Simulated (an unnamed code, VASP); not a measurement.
**Li3H8: VASP beside the unnamed code**

```
Li H
1.0
     4.21776    0.00000    0.00000
    -2.10888    3.65269    0.00000
     0.00000    0.00000    5.71124
Li H
3 8
Direct
  0.33333 0.66667 0.80955
  0.66667 0.33333 0.19045
  0.00000 0.00000 0.50000
  0.70781 0.00000 0.00000
  0.00000 0.70781 0.00000
  0.29219 0.29219 0.00000
  0.29219 0.00000 0.00000
  0.00000 0.29219 0.00000
  0.70781 0.70781 0.00000
  0.33333 0.66667 0.40336
  0.66667 0.33333 0.59664
```

Alike in both runs: task single point; functional PBE; k mesh 6 × 6 × 4; occupations gaussian, width 0.1 eV; no spin polarisation.

|  | VASP | unnamed code |
| --- | --- | --- |
| version | VASP 6.6.1 | unnamed code |
| potentials or method | VASP PAW PBE potentials, release 64 (Li_sv, H) | scalar-relativistic, plane waves, PAW |
| plane-wave cutoff (eV) | 520 | 420 |
| valence electrons in the cell | 17 | 17 |

```csv
,VASP,unnamed code,unnamed code less VASP
gap on the k mesh at the Fermi level (eV),none,none,-
rms of the force components (eV/Å),0.365,0.365,+0.0003
```

Atom by atom the forces differ by 0.001 eV/Å (rms over components). A gap of «none» marks a metal or a gap that the smearing closes.

Noted on VASP's run: the cutoff is under 1.25 times that of the potentials, so the pressure is a little rough.

Cost of the runs:

|  | VASP | unnamed code |
| --- | --- | --- |
| wall time | not given | 2.3 s |
| run on | 1 core | 1 thread |
| processor | virtual AMD Turin | Intel Xeon Platinum 8375C (Ice Lake) |
| launch command | `mpirun -np 1 vasp_std > vasp.out` | `dft run input.yaml --threads 1 --pin off --max-ram 2560MiB --backend cpu --events-out ev --progress --plain --runs-dir out` |

Each run was timed once on a host shared with other jobs, which can slow it. A run may also have computed things that aren't shown. The unnamed code was a development build. These times show the scale of the cost.
